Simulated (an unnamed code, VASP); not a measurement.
## SiO2: VASP beside the unnamed code

```
CELL_PARAMETERS angstrom
4.15486 0.00000 0.00000
0.00000 4.15486 0.00000
0.00000 0.00000 2.66143
ATOMIC_POSITIONS crystal
Si 0.50000 0.50000 0.50000
Si 0.00000 0.00000 0.00000
O 0.69444 0.66652 0.78207
O 0.19444 0.80556 0.50000
O 0.30556 0.30556 0.00000
O 0.80556 0.19444 0.50000
```

Alike in both runs: task single point; functional LDA; k mesh 6 × 6 × 8; occupations gaussian, width 0.05 eV; no spin polarisation.

|  | VASP | unnamed code |
| --- | --- | --- |
| version | VASP 6.6.1 | unnamed code |
| potentials or method | VASP PAW LDA potentials, release 64 (Si, O), cutoff 600 eV | scalar-relativistic, plane waves, PAW |
| valence electrons in the cell | 32 | 32 |

|  | VASP | unnamed code | unnamed code less VASP |
| --- | --- | --- | --- |
| gap on the k mesh at the Fermi level (eV) | 4.73 | 4.74 | +0.007 |
| least direct gap on the mesh (eV) | 4.73 | 4.74 | +0.007 |
| rms of the force components (eV/Å) | 8.728 | 8.949 | +0.2208 |

LDA's correlation is that of Perdew and Zunger in VASP and of Perdew and Wang (1992) in the unnamed code. Atom by atom the forces differ by 0.226 eV/Å (rms over components).

Run times:

|  | VASP | unnamed code |
| --- | --- | --- |
| wall time | not given | 16 s |
| run on | 1 core | 2 threads |
| processor | Intel Xeon 8259CL | Arm Neoverse N1 |
| launch command | `mpirun -np 1 vasp_std > vasp.out` | `dft run input.yaml --threads 2 --pin off --max-ram 4096MiB --backend cpu --events-out ev --progress --plain --runs-dir out` |

Each time is that of a single run on a host shared with other jobs, which can slow it. A run may also have computed things that aren't shown. The unnamed code was a development build. These times show the scale of the cost.
